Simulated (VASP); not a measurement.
# AlN (P6_3mc) in VASP: a series of runs

Aim: see how the results for AlN move with the level of theory and the settings. Levels: PBEsol, HSE06. Tasks: relaxation of cell and atoms, single point.

All numbers are computed with VASP 6.6.1; they aren't measurements. Logs are shortened: lines on timing, memory, paths and dates and some standing lists are left out, and cuts for length are marked.

## (1) The cell of the first run

It takes space group P6_3mc (No. 186, hexagonal). Conventional cell: a = 3.121 Å, b = 3.121 Å, c = 10.111 Å, α = 90.00°, β = 90.00°, γ = 120.00°. Al (site symmetry 3m) has 4 N at 1.90 to 1.92 Å within 2.5 Å. Al (site symmetry 3m) has 4 N at 1.90 to 1.91 Å within 2.5 Å. Within 2.5 Å of N (site symmetry 3m) lie 4 Al at 1.91 to 1.92 Å. N (site symmetry 3m) has 4 Al at 1.90 Å within 2.5 Å.

## (2) Relaxation of cell and atoms, PBEsol

File INCAR:

```
SYSTEM = AlN
PREC     = Accurate       ! precision mode
ENCUT    = 600            ! plane-wave cutoff, eV
EDIFF    = 1E-7           ! SCF threshold, eV
ISMEAR   = -1             ! smearing method
SIGMA    = 0.02           ! smearing width, eV
LREAL    = .False.        ! projectors in reciprocal space
LASPH    = .True.         ! aspherical terms in the spheres
NELM     = 60             ! most SCF steps
ALGO     = Normal         ! electronic algorithm
ISIF     = 3              ! what is computed and relaxed
LWAVE    = .False.        ! write WAVECAR
LCHARG   = .False.        ! write CHGCAR
GGA      = PS             ! functional
IBRION   = 2              ! ionic algorithm
NSW      = 80             ! ionic steps
EDIFFG   = -0.005         ! ionic threshold
```

File KPOINTS:

```
Automatic mesh
0
Gamma
  12 12 2
  0 0 0
```

File POSCAR:

```
AlN
1.0
    3.1206867641      0.0000000000      0.0000000000
   -1.5603433820      2.7025940149      0.0000000000
    0.0000000000      0.0000000000     10.1114287924
Al N
4 4
Direct
    0.0000000000      0.0000000000     -0.0012519071
    0.3333333333      0.6666666667      0.2498316790
    0.0000000000      0.0000000000      0.4987480929
    0.6666666667      0.3333333333      0.7498316790
    0.0000000000      0.0000000000      0.1882172310
    0.3333333333      0.6666666667      0.4382029971
    0.0000000000      0.0000000000      0.6882172310
    0.6666666667      0.3333333333      0.9382029971
```

Potentials or basis: VASP PAW PBE potentials, release 64 (Al, N).

The run is started by

```sh
> cat potpaw_PBE.64/Al/POTCAR potpaw_PBE.64/N/POTCAR > POTCAR
> mpirun -np 1 vasp_std > vasp.out
```

OUTCAR:

```text
SYSTEM = AlN
   PREC = Accurate
   ENCUT = 600
   EDIFF = 1E-7
   ISMEAR = -1
   LREAL = .False.
   LASPH = .True.
   NELM = 60
   ISIF = 3
   GGA = PS
   IBRION = 2
   NSW = 80
   EDIFFG = -0.005

 ion  position               nearest neighbor table
   1  0.000  0.000  0.999-   8 1.90   8 1.90   8 1.90   5 1.92   4 3.10   4 3.10   4 3.10   2 3.11
                             2 3.11   2 3.11
   2  0.333  0.667  0.250-   6 1.90   5 1.91   5 1.91   5 1.91   3 3.10   3 3.10   3 3.10   1 3.11
                             1 3.11   1 3.11
   3  0.000  0.000  0.499-   6 1.90   6 1.90   6 1.90   7 1.92   2 3.10   2 3.10   2 3.10   4 3.11
                             4 3.11   4 3.11
   4  0.667  0.333  0.750-   8 1.90   7 1.91   7 1.91   7 1.91   1 3.10   1 3.10   1 3.10   3 3.11
                             3 3.11   3 3.11
   5  0.000  0.000  0.188-   2 1.91   2 1.91   2 1.91   1 1.92
   6  0.333  0.667  0.438-   3 1.90   3 1.90   3 1.90   2 1.90
   7  0.000  0.000  0.688-   4 1.91   4 1.91   4 1.91   3 1.92
   8  0.667  0.333  0.938-   1 1.90   1 1.90   1 1.90   4 1.90

  LATTYP: Found a hexagonal cell.
 ALAT       =     3.1206867641
 C/A-ratio  =     3.2401293551

  Lattice vectors:

 A1 = (   3.1206867641,   0.0000000000,   0.0000000000)
 A2 = (  -1.5603433820,   2.7025940149,   0.0000000000)
 A3 = (   0.0000000000,   0.0000000000,  10.1114287924)

Analysis of symmetry for initial positions (statically):
=====================================================================
 Subroutine PRICEL returns:
 Original cell was already a primitive cell.

 Routine SETGRP: Setting up the symmetry group for a
 hexagonal supercell.

 Subroutine GETGRP returns: Found 12 space group operations
 (whereof  6 operations were pure point group operations)
 out of a pool of 24 trial point group operations.

The static configuration has the point symmetry C_3v.
 The point group associated with its full space group is C_6v.

Analysis of symmetry for dynamics (positions and initial velocities):
=====================================================================
 Subroutine PRICEL returns:
 Original cell was already a primitive cell.

 Routine SETGRP: Setting up the symmetry group for a
 hexagonal supercell.

 Subroutine GETGRP returns: Found 12 space group operations
 (whereof  6 operations were pure point group operations)
 out of a pool of 24 trial point group operations.

The dynamic configuration has the point symmetry C_3v.
 The point group associated with its full space group is C_6v.

 Subroutine INISYM returns: Found 12 space group operations
 (whereof  6 operations are pure point group operations),
 and found     1 'primitive' translations

----------------------------------------------------------------------------------------

                                     Primitive cell

  volume of cell :      85.2793

  direct lattice vectors                    reciprocal lattice vectors
     3.120686764  0.000000000  0.000000000     0.320442286  0.185007440  0.000000000
    -1.560343382  2.702594015  0.000000000     0.000000000  0.370014880  0.000000000
     0.000000000  0.000000000 10.111428792     0.000000000  0.000000000  0.098897992

  length of vectors
     3.120686764  3.120686764 10.111428792     0.370014880  0.370014880  0.098897992

  position of ions in fractional coordinates (direct lattice)
     0.000000000  0.000000000  0.998748093
     0.333333333  0.666666667  0.249831679
     0.000000000  0.000000000  0.498748093
     0.666666667  0.333333333  0.749831679
     0.000000000  0.000000000  0.188217231
     0.333333333  0.666666667  0.438202997
     0.000000000  0.000000000  0.688217231
     0.666666667  0.333333333  0.938202997

  ion indices of the primitive-cell ions
   primitive index   ion index
                 1           1
                 2           2
                 3           3
                 4           4
                 5           5
                 6           6
                 7           7
                 8           8

----------------------------------------------------------------------------------------

 KPOINTS: Automatic mesh

Automatic generation of k-mesh.
 Grid dimensions read from file:
 generate k-points for:   12   12    2

 Generating k-lattice:

  Cartesian coordinates                     Fractional coordinates (reciprocal lattice)
     0.026703524  0.015417287  0.000000000     0.083333333  0.000000000  0.000000000
     0.000000000  0.030834573  0.000000000     0.000000000  0.083333333  0.000000000
     0.000000000  0.000000000  0.049448996     0.000000000  0.000000000  0.500000000

  Length of vectors
     0.030834573  0.030834573  0.049448996

  Shift w.r.t. Gamma in fractional coordinates (k-lattice)
     0.000000000  0.000000000  0.000000000

 Subroutine IBZKPT returns following result:
 ===========================================

 Found     38 irreducible k-points:

 Following reciprocal coordinates:
            Coordinates               Weight
  0.000000  0.000000  0.000000      1.000000
  0.083333  0.000000  0.000000      6.000000
  0.166667  0.000000  0.000000      6.000000
  0.250000  0.000000  0.000000      6.000000
  0.333333  0.000000  0.000000      6.000000
  0.416667 -0.000000  0.000000      6.000000
[... 16 lines left out ...]
  0.250000  0.000000  0.500000      6.000000
  0.333333  0.000000  0.500000      6.000000
 [... further k-points ...]
   k-points           NKPTS =     38   k-points in BZ     NKDIM =     38   number of bands    NBANDS=     21
   number of dos      NEDOS =    301   number of ions     NIONS =      8
   total plane-waves  NPLWV =  65856
   dimension x,y,z NGX =    28 NGY =   28 NGZ =   84
   dimension x,y,z NGXF=    56 NGYF=   56 NGZF=  168
   ions per type =               4   4
   NGX,Y,Z   is equivalent  to a cutoff of  14.92, 14.92, 13.81 a.u.
   NGXF,Y,Z  is equivalent  to a cutoff of  29.83, 29.83, 27.62 a.u.
 SYSTEM =  AlN
   PREC   = accura    normal or accurate (medium, high low for compatibility)
   ISTART =      0    job   : 0-new  1-cont  2-samecut
   ICHARG =      2    charge: 1-file 2-atom 10-const
   ISPIN  =      1    spin polarized calculation?
   LNONCOLLINEAR =      F non collinear calculations
   LSORBIT =      F    spin-orbit coupling
   LASPH  =      T    aspherical Exc in radial PAW
   ENCUT  =  600.0 eV  44.10 Ry    6.64 a.u.   6.23  6.23 20.20*2*pi/ulx,y,z
   NELM   =     60;   NELMIN=  2; NELMDL= -5     # of ELM steps
   EDIFF  = 0.1E-06   stopping-criterion for ELM
   LREAL  =      F    real-space projection
   EDIFFG = -.5E-02   stopping-criterion for IOM
   NSW    =     80    number of steps for IOM
   IBRION =      2    ionic relax: 0-MD 1-quasi-New 2-CG
   NFREE  =      1    steps in history (QN), initial steepest desc. (CG)
   ISIF   =      3    stress and relaxation
   ISYM   =      2    0-nonsym 1-usesym 2-fastsym
   POTIM  = 0.5000    time-step for ionic-motion
   TEBEG  =    0.0;   TEEND  =   0.0 temperature during run
   PSTRESS=    0.0 pullay stress
   NELECT =      32.0000    total number of electrons
   NUPDOWN=      -1.0000    fix difference up-down
   EMIN   =  10.00;   EMAX   =-10.00  energy-range for DOS
   EFERMI =   0.00;   METHOD = LEGACY
   ISMEAR =    -1;   SIGMA  =   0.02  broadening in eV -4-tet -1-fermi 0-gaus
   EFERMI_NEDOS =   21; number of points for ismear=-14 and -15
   IALGO  =     38    algorithm
   IMIX   =      4    mixing-type and parameters
     AMIX     =   0.40;   BMIX     =  1.00
     AMIX_MAG =   1.60;   BMIX_MAG =  1.00
  volume/ion in A,a.u.               =      10.66        71.94
  Fermi-wavevector in a.u.,A,eV,Ry     =   1.180802  2.231392 18.970505  1.394293
  Thomas-Fermi vector in A             =   2.317087
   LORBIT       =      0    0 simple, 1 ext, 2 COOP (PROOUT), +10 PAW based schemes
   GGA     = PS    functional components
   LHFCALC =     F    Hartree Fock is set to
   AEXX    =    0.0000 exact exchange contribution
   IVDW    =     0    specifies the selected vdW correction
   LEPSILON=     F    determine dielectric tensor
   LRPA    =     F    only Hartree local field effects (RPA)
 conjugate gradient relaxation of ions
 non-spin polarized calculation
  energy-cutoff  :      600.00
  volume of cell :       85.28
 maximum number of plane-waves:      2884
 NGX is ok and might be reduce to    28

--------------------------------------- Ionic step        1  -------------------------------------------

 number of electron      32.0000002 magnetization

 Free energy of the ion-electron system (eV)
  ---------------------------------------------------
  ext. energy  EPLUGINS =         0.00000000
  ---------------------------------------------------
  free energy    TOTEN  =       -62.52225383 eV

  energy without entropy =      -62.52225383  energy(sigma->0) =      -62.52225383

------------------------ aborting loop because EDIFF is reached ----------------------------------------

  FORCE on cell =-STRESS in cart. coord.  units (eV):
  Direction    XX          YY          ZZ          XY          YZ          ZX
  --------------------------------------------------------------------------------------
  -------------------------------------------------------------------------------------
  Total       -1.8744115     -1.8744115     -1.8996084     -0.0000000      0.0000000      0.0000000
  in kB      -35.2153493    -35.2153493    -35.6887339     -0.0000000      0.0000000      0.0000000
  external PRESSURE =     -35.3731442 kB  Pullay stress =       0.0000000 kB
[... 153 lines left out ...]
  energy  without entropy=      -62.5394530000  energy(sigma->0) =      -62.53945300

--------------------------------------- Ionic step        5  -------------------------------------------

 number of electron      32.0000001 magnetization

 Free energy of the ion-electron system (eV)
  ---------------------------------------------------
  ext. energy  EPLUGINS =         0.00000000
  ---------------------------------------------------
  free energy    TOTEN  =       -62.53947039 eV

  energy without entropy =      -62.53947039  energy(sigma->0) =      -62.53947039

 E-fermi :   6.3795     XC(G=0): -11.1017

 val. band max:        5.9200406976   @ k =   0.0000   0.0000   0.0000
 cond. band min:       9.8189207545   @ k =   0.5000   0.0000   0.0000
 fundamental gap:      3.8988800569
 Fermi energy:         6.3795391609

 k-point     1 :       0.0000    0.0000    0.0000
  band No.  band energies     occupation
      1      -9.1075      2.00000
      2      -8.2534      2.00000
      3      -8.2147      2.00000
      4      -6.9926      2.00000
      5      -0.0391      2.00000
      6       2.5717      2.00000
[... 550 lines left out ...]
      5       1.0731      2.00000
      6       1.0731      2.00000
[... 13 lines left out ...]
     20      12.7320      0.00000
     21      14.8121      0.00000

 [... further k-points ...]

------------------------ aborting loop because EDIFF is reached ----------------------------------------

  FORCE on cell =-STRESS in cart. coord.  units (eV):
  Direction    XX          YY          ZZ          XY          YZ          ZX
  --------------------------------------------------------------------------------------
  -------------------------------------------------------------------------------------
  Total       -0.0252873     -0.0252873     -0.0318782     -0.0000000      0.0000000      0.0000000
  in kB       -0.4836606     -0.4836606     -0.6097221     -0.0000000      0.0000000      0.0000000
  external PRESSURE =      -0.5256811 kB  Pullay stress =       0.0000000 kB
[... 23 lines left out ...]
  FREE ENERGIE OF THE ION-ELECTRON SYSTEM (eV)
  ---------------------------------------------------
  free  energy   TOTEN  =       -62.5394703881 eV

  energy  without entropy=      -62.5394703881  energy(sigma->0) =      -62.53947039

 reached required accuracy - stopping structural energy minimisation
```

It took 2.1 min on 1 thread of AMD EPYC 9R45 (Zen 5), shared host; peak memory 0.25 GiB.

Results:

```yaml
Free_energy: -62.5395 eV
Relaxed_volume: 10.47 Å³/atom
Relaxed_cell: a = 3.103 Å, b = 3.103 Å, c = 10.048 Å, α = 90.00°, β = 90.00°, γ = 120.00°
Space_group_after_relaxing_to_0.1_Å: P6_3mc (No. 186)
Energy_gained_by_relaxing: 2.2 meV/atom
Ionic_steps: 5
Pressure_after_relaxing: -0.1 GPa
Largest_force_after_relaxing: 0.004 eV/Å
Band_gap_on_the_k_mesh: 3.90 eV (least direct gap 4.10 eV)
```

Forces on the atoms (eV/Å):
```
Al   0.000  0.000 -0.004
Al   0.000  0.000 -0.003
Al   0.000  0.000 -0.004
Al   0.000  0.000 -0.003
N    0.000  0.000  0.004
N    0.000  0.000  0.003
N    0.000  0.000  0.004
N    0.000  0.000  0.003
```

The path:
| step | energy change (eV) | largest force (eV/Å) | pressure (GPa) | volume (Å³) |
| --- | --- | --- | --- | --- |
| 1 | 0.0000 | 0.0026 | -3.54 | 85.28 |
| 2 | -0.0034 | 0.0135 | 3.36 | 82.41 |
| 3 | -0.0172 | 0.0073 | 0.00 | 83.75 |
| 4 | -0.0172 | 0.0075 | 0.07 | 83.72 |
| 5 | -0.0172 | 0.0039 | -0.05 | 83.77 |

Final structure:
```yaml
crystal:
  lattice:
    - [3.10260, 0.00000, 0.00000]
    - [-1.55130, 2.68693, 0.00000]
    - [0.00000, 0.00000, 10.04825]
  atoms:
    - { symbol: Al, position: [0.00000, 0.00000, 0.99872] }
    - { symbol: Al, position: [0.33333, 0.66667, 0.24982] }
    - { symbol: Al, position: [0.00000, 0.00000, 0.49872] }
    - { symbol: Al, position: [0.66667, 0.33333, 0.74982] }
    - { symbol: N, position: [0.00000, 0.00000, 0.18822] }
    - { symbol: N, position: [0.33333, 0.66667, 0.43824] }
    - { symbol: N, position: [0.00000, 0.00000, 0.68822] }
    - { symbol: N, position: [0.66667, 0.33333, 0.93824] }
```

Levels at points of the mesh, in eV from the valence-band top:
| k point | band 12 | band 13 | band 14 | band 15 | band 16 | band 17 | band 18 | band 19 | band 20 | band 21 |
| --- | --- | --- | --- | --- | --- | --- | --- | --- | --- | --- |
| (0.00, 0.00, 0.00) | -0.35 | -0.35 | -0.09 | -0.09 | 0.00 | 4.10 | 6.23 | 6.50 | 6.91 | 10.06 |
| (0.50, 0.00, 0.00) | -1.33 | -1.31 | -1.27 | -0.76 | -0.58 | 3.90 | 4.55 | 6.86 | 7.14 | 7.93 |
| (0.00, 0.00, 0.50) | -0.58 | -0.18 | -0.18 | -0.18 | -0.18 | 5.05 | 5.05 | 6.90 | 6.90 | 10.03 |
| (0.50, 0.00, 0.50) | -1.76 | -1.35 | -1.35 | -0.81 | -0.81 | 4.47 | 4.47 | 6.52 | 6.52 | 8.61 |

Caveat: the PAW data sets were made with another functional, which shifts forces and pressure a little.

## (3) Single point, HSE06

This run uses another cell than the first one, of 10.42 Å³/atom.

File POSCAR:

```
AlN
1.0
    3.0971630264      0.0000000000      0.0000000000
   -1.5485815132      2.6822218605      0.0000000000
    0.0000000000      0.0000000000     10.0339432529
Al N
4 4
Direct
    0.0000000000      0.0000000000     -0.0012654039
    0.3333333333      0.6666666667      0.2498392880
    0.0000000000      0.0000000000      0.4987345961
    0.6666666667      0.3333333333      0.7498392880
    0.0000000000      0.0000000000      0.1882105907
    0.3333333333      0.6666666667      0.4382155251
    0.0000000000      0.0000000000      0.6882105907
    0.6666666667      0.3333333333      0.9382155251
```

File INCAR.step1:

```
SYSTEM = AlN
ALGO     = Normal         ! electronic algorithm
EDIFF    = 1E-5           ! SCF threshold, eV
ENCUT    = 520            ! plane-wave cutoff, eV
GGA      = PE             ! functional
ISIF     = 2              ! what is computed and relaxed
ISMEAR   = 0              ! smearing method
LASPH    = .TRUE.         ! aspherical terms in the spheres
LCHARG   = .FALSE.        ! write CHGCAR
LREAL    = .FALSE.        ! projectors in reciprocal space
LWAVE    = .TRUE.         ! write WAVECAR
NBANDS   = 26             ! bands
NELM     = 60             ! most SCF steps
PREC     = Accurate       ! precision mode
SIGMA    = 0.01           ! smearing width, eV
```

File INCAR.step2:

```
SYSTEM = AlN
ALGO     = Normal         ! electronic algorithm
EDIFF    = 1E-6           ! SCF threshold, eV
ENCUT    = 520            ! plane-wave cutoff, eV
GGA      = PE             ! functional
HFSCREEN = 0.2079         ! screening, 1/A
ISIF     = 2              ! what is computed and relaxed
ISMEAR   = 0              ! smearing method
ISTART   = 1            
LASPH    = .TRUE.         ! aspherical terms in the spheres
LCHARG   = .FALSE.        ! write CHGCAR
LHFCALC  = .TRUE.         ! exact exchange
LREAL    = .FALSE.        ! projectors in reciprocal space
LWAVE    = .FALSE.        ! write WAVECAR
NBANDS   = 26             ! bands
NELM     = 60             ! most SCF steps
PREC     = Accurate       ! precision mode
PRECFOCK = Fast         
SIGMA    = 0.01           ! smearing width, eV
```

File KPOINTS:

```
k-points
0
G
  6 6 2
  0 0 0
```

Potentials or basis: VASP PAW PBE potentials, release 64 (Al, N).

The run is started by

```sh
> cat potpaw_PBE.64/Al/POTCAR potpaw_PBE.64/N/POTCAR > POTCAR
> cp INCAR.step1 INCAR
> mpirun -np 1 vasp_std > vasp.out
> cp INCAR.step2 INCAR
> mpirun -np 1 vasp_std > vasp.out
```

Run time: 29 min. Hardware: 1 thread of AMD EPYC 7R13 (Zen 3), shared host; peak memory 0.3 GiB.

It converged, with:

```
Free energy            : -69.6804 eV
Pressure               : -0.8 GPa
Largest force          : 0.007 eV/Å
Band gap on the k mesh : 5.31 eV (least direct gap 5.56 eV)
```

Forces on the atoms (eV/Å):
```
Al   0.000  0.000 -0.007
Al   0.000  0.000 -0.002
Al   0.000  0.000 -0.007
Al   0.000  0.000 -0.002
N    0.000  0.000  0.005
N    0.000  0.000  0.004
N    0.000  0.000  0.005
N    0.000  0.000  0.004
```

Stress tensor (GPa, compression positive):
```
-0.77  0.00  0.00
 0.00 -0.77  0.00
 0.00  0.00 -0.86
```

Levels at points of the mesh, in eV from the valence-band top:
```tsv
k point	band 12	band 13	band 14	band 15	band 16	band 17	band 18	band 19	band 20	band 21
(0.00, 0.00, 0.00)	-0.39	-0.39	-0.10	-0.10	0.00	5.56	7.82	8.11	8.53	12.00
(0.50, 0.00, 0.00)	-1.46	-1.43	-1.38	-0.84	-0.64	5.31	6.00	8.45	8.77	9.57
(0.00, 0.00, 0.50)	-0.64	-0.20	-0.20	-0.20	-0.20	6.54	6.54	8.52	8.52	11.94
(0.50, 0.00, 0.50)	-1.92	-1.44	-1.44	-0.90	-0.90	5.90	5.90	8.09	8.09	10.28
```

Caveat: the PAW data sets were made with another functional, which shifts forces and pressure a little.
